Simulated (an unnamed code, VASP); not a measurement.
One calculation of Co, two programs

Contents of INCAR:

```
SYSTEM = Co
PREC     = Accurate       ! precision mode
ENCUT    = 600            ! plane-wave cutoff, eV
EDIFF    = 1E-6           ! SCF threshold, eV
ISMEAR   = -5             ! smearing method
SIGMA    = 0.1            ! smearing width, eV
LREAL    = .False.        ! projectors in reciprocal space
LASPH    = .True.         ! aspherical terms in the spheres
NELM     = 60             ! most SCF steps
ALGO     = Normal         ! electronic algorithm
ISIF     = 3              ! what is computed and relaxed
LWAVE    = .False.        ! write WAVECAR
LCHARG   = .False.        ! write CHGCAR
IBRION   = 2              ! ionic algorithm
NSW      = 60             ! ionic steps
EDIFFG   = -0.01          ! ionic threshold
```

Contents of KPOINTS:

```
regular mesh
0
Gamma
  8 8 8
  0 0 0
```

The input POSCAR:

```
Co
1.0
    0.0000000000      1.7939670000      1.7939670000
    1.7939670000      0.0000000000      1.7939670000
    1.7939670000      1.7939670000      0.0000000000
Co
1
Direct
    0.0000000000      0.0000000000      0.0000000000
```

Input for the unnamed code:

```yaml
crystal:
  lattice:
    - [0.0, 1.793967, 1.793967]
    - [1.793967, 0.0, 1.793967]
    - [1.793967, 1.793967, 0.0]
  atoms:
    - { symbol: Co, position: [0.0, 0.0, 0.0] }
  symmetry: { tolerance: 0.0003 }
kpoints:
  mp_grid: { grid: [8, 8, 8], shift: [0, 0, 0] }
magnetization:
  spin_polarized: false
scf:
  occupations: { method: tetrahedron }
hamiltonian:
  pseudopotentials: { kind: paw }
  xc: lda
basis:
  ecutwfc: 500
output:
  forces: true
  stress: true
  eigenvalues: true
relax:
  max_steps: 40
  cell: {}
```

Alike in both runs: task relaxation of cell and atoms; functional LDA; k mesh 8 × 8 × 8; occupations tetrahedron; no spin polarisation.

|  | VASP | unnamed code |
| --- | --- | --- |
| version | VASP 6.6.1 | unnamed code |
| potentials or method | VASP PAW LDA potentials, release 64 (Co), cutoff 600 eV | PAW plane waves |
| valence electrons in the cell | 9 | 17 |

The unnamed code gave:

* gap on the k mesh at the Fermi level, each at its own relaxed structure (eV): none
* relaxed volume (Å³/atom): 9.60
* relaxed cell length with the largest relative difference (Å): 2.386

Q: What did VASP give for the same quantities?

A: gap on the k mesh at the Fermi level, each at its own relaxed structure (eV): none; relaxed volume (Å³/atom): 9.57; relaxed cell length with the largest relative difference (Å): 2.383.

LDA's correlation is that of Perdew and Zunger in VASP and of Perdew and Wang (1992) in the unnamed code. A gap of «none» marks a metal or a gap that the smearing closes. VASP's potentials hold 9 valence electrons a cell and the unnamed code's 17, so a difference there can come from the potentials and not from the codes. The unnamed code's warnings: band table not solved further, forces under tetrahedra, tetrahedron derivatives may miss energy slope.

The k mesh is coarse, so the values compare programs but aren't converged. Noted on VASP's run: the volume moved by over 15 %.
